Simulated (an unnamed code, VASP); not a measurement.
**P4C: VASP beside the unnamed code**

```
CELL_PARAMETERS angstrom
-2.61139 2.61139 2.61139
2.61139 -2.61139 2.61139
2.61139 2.61139 -2.61139
ATOMIC_POSITIONS crystal
P 0.00000 0.58419 0.00000
P 0.41581 0.41581 0.41581
P 0.00000 0.00000 0.58419
P 0.58419 0.00000 0.00000
C 0.00000 0.00000 0.00000
```

Change from the starting cell: species swapped into the GeF4 type (I-43m, No. 217).

Alike in both runs: functional PBE; k mesh 4 × 4 × 4; occupations gaussian, width 0.1 eV; no spin polarisation.

The unnamed code relaxed the structure, and its values are those at the end. VASP's run is a single point on that final structure, the one shown.

```csv
,VASP,unnamed code
version,VASP 6.6.1,unnamed code
potentials or method,"VASP PAW PBE potentials, release 64 (P, C)","scalar-relativistic, plane waves, PAW"
plane-wave cutoff (eV),520,420
valence electrons in the cell,24,24
```

```csv
,VASP,unnamed code,unnamed code less VASP
gap on the k mesh at the Fermi level (eV),none,none,-
pressure (GPa),-0.4,-0.1,+0.26
rms of the force components (eV/Å),0.049,0.032,-0.0169
```

A gap of «none» marks a metal or a gap that the smearing closes.

The k mesh is coarse, so the values compare programs but aren't converged.

How long it took:

- unnamed code: 16 s of wall time on 1 thread of an Intel Xeon at 2.7 GHz, started by `dft run input.yaml --threads 1 --pin off --max-ram 2560MiB --backend cpu --events-out ev --progress --plain --runs-dir out`.

Each run was timed once on a shared host, so it is rough. The unnamed code's time covers its whole relaxation, of 6 steps. The unnamed code was a development build. These times show the scale of the cost.
